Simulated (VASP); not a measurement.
# Si8HO16 (a cell with a defect) in VASP: a series of runs

Aim: see how the results for Si8HO16 (a cell with a defect) move with the level of theory and the settings. Levels: PBE, LDA. Tasks: single point.

All numbers are computed with VASP 6.6.1; they aren't measurements. Logs are shortened: lines on timing, memory, paths and dates and some standing lists are left out, and cuts for length are marked.

### 1 The cell of the first run

The cell holds a defect, 25 atoms: a = 8.726 Å, b = 8.726 Å, c = 7.186 Å, α = 65.69°, β = 65.69°, γ = 48.63°.

### 2 Single point, PBE

Input file INCAR:

```
SYSTEM = Si8HO16
PREC = Accurate ; ENCUT = 520
EDIFF = 1E-6 ; ISMEAR = 0
SIGMA = 0.01 ; LREAL = .False.
LASPH = .True. ; NELM = 120
ALGO = Normal ; ISIF = 2
LWAVE = .False. ; LCHARG = .False.
GGA = PE ; NBANDS = 82
NELECT = 128.0 ; GGA_COMPAT = .False.
```

Input file KPOINTS:

```
Automatic mesh
0
Gamma
  1 1 1
  0.25 0.25 0.25
```

Input file POSCAR:

```
Si8HO16
1.0
    0.0000000000      5.0813926900      7.0944098900
    5.0813926900      0.0000000000      7.0944098900
    5.0813926900      5.0813926900      0.0000000000
Si O H
8 16 1
Direct
    0.2503246083      0.2462767044      0.4625686854
    0.7531088414      0.7429964625      0.9577178694
    0.0806407398      0.6612725446      0.1312777266
    0.5841477835      0.1605480459      0.6266640302
    0.4119787310      0.8378682452      0.3614968032
    0.9228723252      0.3215826197      0.8808747442
   -0.0014386168     -0.0061462759      0.2982102906
    0.5017728812      0.4792148637      0.8117592869
    0.1114462494      0.2159063056      0.6890487278
    0.6092760176      0.7173300795      0.1861210872
    0.4726289871      0.3590369127      0.7271213089
    0.9753401314      0.8509400442      0.2383497328
    0.4344756503      0.2378486418      0.4818300149
    0.9348424417      0.7338471971      0.9839113352
    0.2174686211      0.8461951546      0.3811099482
    0.7225060156      0.3458621067      0.8720379929
   -0.0010659336      0.1730455760      0.0990281794
    0.5037896839      0.6779168381      0.5984687263
    0.3642854462      0.0507940193      0.3560669819
    0.8500061387      0.5561243676      0.8494050767
    0.3083476372      0.6034136636      0.9868002464
    0.8103915930      0.1022060951      0.4882401246
    0.1044425843      0.4618119777      0.3118771453
    0.6049788255      0.9636414959      0.8112146673
    0.5846740182      0.7095086692      0.6183863319
```

Potentials or basis: VASP PAW PBE potentials, release 64 (Si, O, H).

Launch:

```
$ cat potpaw_PBE.64/Si/POTCAR potpaw_PBE.64/O/POTCAR potpaw_PBE.64/H/POTCAR > POTCAR
$ mpirun -np 1 vasp_std > vasp.out
```

OUTCAR:

```text
SYSTEM = Si8HO16
   PREC = Accurate
   ENCUT = 520
   EDIFF = 1E-6
   ISMEAR = 0
   LREAL = .False.
   LASPH = .True.
   NELM = 120
   ISIF = 2
   GGA = PE
   NELECT = 128.0

 ion  position               nearest neighbor table
   1  0.250  0.246  0.463-  23 1.62  13 1.62   9 1.62  19 1.64   4 3.11   3 3.11   6 3.12   5 3.14

   2  0.753  0.743  0.958-  14 1.62  24 1.63  20 1.63  10 1.64   5 3.09   3 3.12   4 3.12   6 3.13

   3  0.081  0.661  0.131-  12 1.62  14 1.62  23 1.63  21 1.64   8 3.10   1 3.11   2 3.12   7 3.13

   4  0.584  0.161  0.627-  22 1.62  13 1.62  24 1.63  11 1.64   7 3.10   8 3.10   1 3.11   2 3.12

   5  0.412  0.838  0.361-  15 1.60  19 1.60  10 1.60  18 1.78   7 3.07   2 3.09   1 3.14
   6  0.923  0.322  0.881-  17 1.62   9 1.62  20 1.63  16 1.64   7 3.11   1 3.12   2 3.13   8 3.15

   7  0.999  0.994  0.298-  22 1.62  12 1.62  17 1.63  15 1.65   5 3.07   4 3.10   6 3.11   3 3.13

   8  0.502  0.479  0.812-  11 1.59  16 1.60  21 1.60  18 1.78   4 3.10   3 3.10   6 3.15
   9  0.111  0.216  0.689-   6 1.62   1 1.62
  10  0.609  0.717  0.186-   5 1.60   2 1.64
  11  0.473  0.359  0.727-   8 1.59   4 1.64
  12  0.975  0.851  0.238-   7 1.62   3 1.62
  13  0.434  0.238  0.482-   4 1.62   1 1.62
  14  0.935  0.734  0.984-   2 1.62   3 1.62
  15  0.217  0.846  0.381-   5 1.60   7 1.65
  16  0.723  0.346  0.872-   8 1.60   6 1.64
  17  0.999  0.173  0.099-   6 1.62   7 1.63
  18  0.504  0.678  0.598-  25 0.98   5 1.78   8 1.78
  19  0.364  0.051  0.356-   5 1.60   1 1.64
  20  0.850  0.556  0.849-   2 1.63   6 1.63
  21  0.308  0.603  0.987-   8 1.60   3 1.64
  22  0.810  0.102  0.488-   4 1.62   7 1.62
  23  0.104  0.462  0.312-   1 1.62   3 1.63
  24  0.605  0.964  0.811-   2 1.63   4 1.63
  25  0.585  0.710  0.618-  18 0.98

  LATTYP: Found a body centered tetragonal cell.
 ALAT       =     7.1861744579
 C/A-ratio  =     1.9744608015

  Lattice vectors:

 A1 = (  -5.0813926900,   0.0000000000,   7.0944098900)
 A2 = (   5.0813926900,   0.0000000000,   7.0944098900)
 A3 = (   0.0000000000,   5.0813926900,  -7.0944098900)

Analysis of symmetry for initial positions (statically):
=====================================================================
 Subroutine PRICEL returns:
 Original cell was already a primitive cell.

 Routine SETGRP: Setting up the symmetry group for a
 body centered tetragonal supercell.

 Subroutine GETGRP returns: Found  1 space group operations
 (whereof  1 operations were pure point group operations)
 out of a pool of 16 trial point group operations.

The static configuration has the point symmetry C_1 .

Analysis of symmetry for dynamics (positions and initial velocities):
=====================================================================
[... 145 lines left out ...]
   PSTRESS=    0.0 pullay stress
   NELECT =     128.0000    total number of electrons
   NUPDOWN=      -1.0000    fix difference up-down
   EMIN   =  10.00;   EMAX   =-10.00  energy-range for DOS
   EFERMI =   0.00;   METHOD = LEGACY
   ISMEAR =     0;   SIGMA  =   0.01  broadening in eV -4-tet -1-fermi 0-gaus
   EFERMI_NEDOS =   21; number of points for ismear=-14 and -15
   IALGO  =     38    algorithm
   IMIX   =      4    mixing-type and parameters
     AMIX     =   0.40;   BMIX     =  1.00
     AMIX_MAG =   1.60;   BMIX_MAG =  1.00
  volume/ion in A,a.u.               =      14.65        98.89
  Fermi-wavevector in a.u.,A,eV,Ry     =   1.153031  2.178912 18.088672  1.329480
  Thomas-Fermi vector in A             =   2.289678
   LORBIT       =      0    0 simple, 1 ext, 2 COOP (PROOUT), +10 PAW based schemes
   GGA     = PE    functional components
   LHFCALC =     F    Hartree Fock is set to
   AEXX    =    0.0000 exact exchange contribution
   IVDW    =     0    specifies the selected vdW correction
   LEPSILON=     F    determine dielectric tensor
   LRPA    =     F    only Hartree local field effects (RPA)
 non-spin polarized calculation
 Gauss-broadening in eV      SIGMA  =   0.01
  energy-cutoff  :      520.00
  volume of cell :      366.36
 maximum number of plane-waves:      9873
 NGX is ok and might be reduce to    70

 number of electron     127.9999995 magnetization

 Free energy of the ion-electron system (eV)
  ---------------------------------------------------
  ext. energy  EPLUGINS =         0.00000000
  ---------------------------------------------------
  free energy    TOTEN  =      -194.78952963 eV

  energy without entropy =     -194.78952963  energy(sigma->0) =     -194.78952963

 E-fermi :  -0.1981     XC(G=0):  -8.1151

 val. band max:       -0.3158939815   @ k =  -0.0000  -0.0000  -0.2500
 cond. band min:       5.3207485763   @ k =   0.2500  -0.0000   0.0000
 fundamental gap:      5.6366425578
 Fermi energy:        -0.1981468933

 k-point     1 :       0.2500    0.2500    0.2500
  band No.  band energies     occupation
      1     -20.8757      2.00000
      2     -19.2827      2.00000
      3     -18.9668      2.00000
      4     -18.8187      2.00000
      5     -18.7120      2.00000
      6     -18.4677      2.00000
[... 305 lines left out ...]
     75       9.1292      0.00000
     76       9.2244      0.00000
 [bands above 76 left out]

------------------------ aborting loop because EDIFF is reached ----------------------------------------

  FORCE on cell =-STRESS in cart. coord.  units (eV):
  Direction    XX          YY          ZZ          XY          YZ          ZX
  --------------------------------------------------------------------------------------
  -------------------------------------------------------------------------------------
  Total       -5.9115936     -8.8475178     -6.3876676     -0.0100058      0.6619201     -0.3614372
  in kB      -25.8525488    -38.6919161    -27.9345130     -0.0437572      2.8947055     -1.5806350
  external PRESSURE =     -30.8263259 kB  Pullay stress =       0.0000000 kB

 VOLUME and BASIS-vectors are now :
 -----------------------------------------------------------------------------
  energy-cutoff  :      520.00
  volume of cell :      366.36
      direct lattice vectors                 reciprocal lattice vectors
     0.000000000  5.081392690  7.094409890    -0.098398221  0.098398221  0.070478025
     5.081392690  0.000000000  7.094409890     0.098398221 -0.098398221  0.070478025
     5.081392690  5.081392690  0.000000000     0.098398221  0.098398221 -0.070478025

 POSITION                                       TOTAL-FORCE (eV/Angst)
 -----------------------------------------------------------------------------------
      3.60192      3.62249      3.52309        -0.023787     -0.017625      0.004171
      8.64200      8.69338     10.61398        -0.010907      0.001904     -0.006004
      4.02726      1.07684      5.26344         0.028021     -0.017560      0.007415
      4.00013      6.15261      5.28318         0.036389     -0.015342      0.010083
      6.09444      3.93033      8.86693        -0.033366      0.042534     -0.028539
      6.11016      9.16555      8.82867        -0.022216      0.001291     -0.013983
[... 17 lines left out ...]
      9.01874      7.19624     11.12844        -0.000043      0.007217      0.007019
      6.74756      6.11322      9.18146         0.010078      0.022604      0.042634
 -----------------------------------------------------------------------------------
    total drift:                                0.000087     -0.000017      0.000058

  FREE ENERGIE OF THE ION-ELECTRON SYSTEM (eV)
  ---------------------------------------------------
  free  energy   TOTEN  =      -194.7895296299 eV

  energy  without entropy=     -194.7895296299  energy(sigma->0) =     -194.78952963
```

stdout:

```text
POSCAR found type information on POSCAR SiO H
 POSCAR found :  3 types and      25 ions
 scaLAPACK will be used
 -----------------------------------------------------------------------------
|                                                                             |
|                                                                             |
|     You have a (more or less) 'large supercell' and for larger cells it     |
|     might be more efficient to use real-space projection operators.         |
|     Therefore, try LREAL= Auto in the INCAR file.                           |
|     Mind: For very accurate calculation, you might also keep the            |
|     reciprocal projection scheme (i.e. LREAL=.FALSE.).                      |
|                                                                             |
 -----------------------------------------------------------------------------

 LDA part: xc-table for (Slater+PW92), standard interpolation
 POSCAR, INCAR and KPOINTS ok, starting setup
 FFT: planning ... GRIDC
 FFT: planning ... GRID_SOFT
 FFT: planning ... GRID
 WAVECAR not read
 entering main loop
 the old and the new charge density differ
 old charge density:   129.00000 new  128.00000
    0.403E+01
```

It took 5 min on 1 thread of Intel Xeon (Emerald Rapids), shared host; peak memory 0.62 GiB.

What came out:

```yaml
Free_energy: -194.7895 eV
Largest_force: 0.061 eV/Å
```

Forces on the atoms (eV/Å):
```
Si  -0.024 -0.018  0.004
Si  -0.011  0.002 -0.006
Si   0.028 -0.018  0.007
Si   0.036 -0.015  0.010
Si  -0.033  0.043 -0.029
Si  -0.022  0.001 -0.014
Si   0.012  0.019 -0.010
Si  -0.007 -0.028  0.008
O    0.006 -0.002  0.005
O    0.001 -0.008  0.016
O   -0.024 -0.002 -0.006
O   -0.005  0.003  0.014
O   -0.004  0.004 -0.011
O   -0.003  0.003 -0.012
O    0.004 -0.017 -0.014
O    0.001  0.023  0.023
O   -0.002 -0.002 -0.009
O   -0.005 -0.006 -0.027
O    0.031  0.003  0.008
O    0.007 -0.013  0.002
O    0.016 -0.008 -0.010
O   -0.009 -0.006 -0.002
O   -0.003  0.011  0.004
O    0.000  0.007  0.007
H    0.010  0.023  0.043
```

Levels at points of the mesh, in eV from the Fermi level:
```tsv
k point	band 62	band 63	band 64	band 65	band 66	band 67
(0.25, 0.25, 0.25)	-0.37	-0.31	-0.13	5.54	7.40	7.94
```

Caveat: the cell carries a net charge on a neutralising background, which shifts energy and pressure; the cell is charged against a uniform background, so pressure and absolute levels hang on convention.

### 3 Single point, LDA

Input file INCAR:

```
SYSTEM = Si8HO16
PREC = Accurate
ENCUT = 520
EDIFF = 1E-6
ISMEAR = -1
SIGMA = 0.01
LREAL = .FALSE.
LASPH = .TRUE.
NELM = 120
ALGO = Normal
ISIF = 2
LWAVE = .FALSE.
LCHARG = .TRUE.
GGA = CA
LELF = .TRUE.
LVHAR = .TRUE.
NELECT = 130.0
NBANDS = 82
GGA_COMPAT = .FALSE.
```

KPOINTS is that of step 2.

Input file POSCAR:

```
Si8HO16
1.0
    0.0000000000      5.0813926894      7.0944098913
    5.0813926894      0.0000000000      7.0944098913
    5.0813926894      5.0813926894      0.0000000000
Si O H
8 16 1
Direct
    0.2318149179      0.2642213627      0.4677694709
    0.7430886607      0.7559533535      0.9781948446
    0.1044756984      0.6608716682      0.1094360068
    0.5807891330      0.1605505191      0.6302865423
    0.3956487476      0.8531853780      0.3902718077
    0.9030427902      0.3412842657      0.8964606011
    0.0034662187     -0.0004754620      0.2867239407
    0.5380518694      0.4867624812      0.7538372607
    0.0915129854      0.2456748336      0.6982118549
    0.6048237662      0.7425005604      0.2115499882
    0.4662304795      0.3627638778      0.7185024020
    0.9944668051      0.8719918435      0.1857445032
    0.4408948748      0.2131024146      0.4881639819
    0.9404236200      0.7333209575      0.9834919060
    0.2232688107      0.8473262350      0.3619672086
    0.7044549255      0.3540320052      0.9184595273
   -0.0064106613      0.1958788597      0.1106040056
    0.4342437441      0.7409240453      0.6246379880
    0.3050957996      0.0960239056      0.3483086988
    0.8342971601      0.5720546449      0.8712511842
    0.3306556203      0.5735296330      0.9698123746
    0.8137898256      0.0772213848      0.4874156123
    0.0991780075      0.4942732128      0.3262182500
    0.5966732486      0.9747984313      0.8305950536
    0.7244075967      0.4149036208      0.5694514425
```

Potentials or basis: VASP PAW LDA potentials, release 64 (Si, O, H).

Launch:

```
$ cat potpaw_LDA.64/Si/POTCAR potpaw_LDA.64/O/POTCAR potpaw_LDA.64/H/POTCAR > POTCAR
$ mpirun -np 1 vasp_std > vasp.out
```

Wall time 4.7 min (1 thread of Intel Xeon (Emerald Rapids), shared host); peak memory 0.46 GiB.

Results (log left out):

```
Free energy   : -206.2626 eV
Largest force : 0.473 eV/Å
```

Forces on the atoms (eV/Å):
```
Si  -0.055 -0.018  0.017
Si  -0.056 -0.028  0.009
Si   0.074 -0.063 -0.029
Si   0.006 -0.017 -0.058
Si  -0.015 -0.035 -0.025
Si   0.021  0.052  0.047
Si   0.006  0.028  0.005
Si   0.397 -0.013 -0.256
O    0.159 -0.153  0.171
O    0.134 -0.220  0.136
O   -0.204  0.199  0.182
O   -0.102  0.243  0.082
O    0.220  0.092 -0.205
O    0.136  0.159 -0.232
O    0.195 -0.160  0.283
O   -0.065 -0.156  0.335
O   -0.150 -0.176 -0.301
O   -0.332 -0.139 -0.163
O    0.156  0.296 -0.154
O    0.161  0.185 -0.180
O   -0.137 -0.167 -0.043
O   -0.078 -0.188 -0.085
O   -0.234  0.114  0.179
O   -0.165  0.150  0.255
H   -0.072  0.017  0.028
```

Levels at points of the mesh, in eV from the Fermi level:
| k point | band 61 | band 62 | band 63 | band 64 | band 65 | band 66 | band 67 | band 68 | band 69 | band 70 |
| --- | --- | --- | --- | --- | --- | --- | --- | --- | --- | --- |
| (0.25, 0.25, 0.25) | -2.23 | -2.04 | -1.65 | -1.51 | -0.26 | 4.06 | 5.89 | 6.20 | 6.51 | 6.62 |

Caveat: the cell carries a net charge on a neutralising background, which shifts energy and pressure; the cell is charged against a uniform background, so pressure and absolute levels hang on convention.
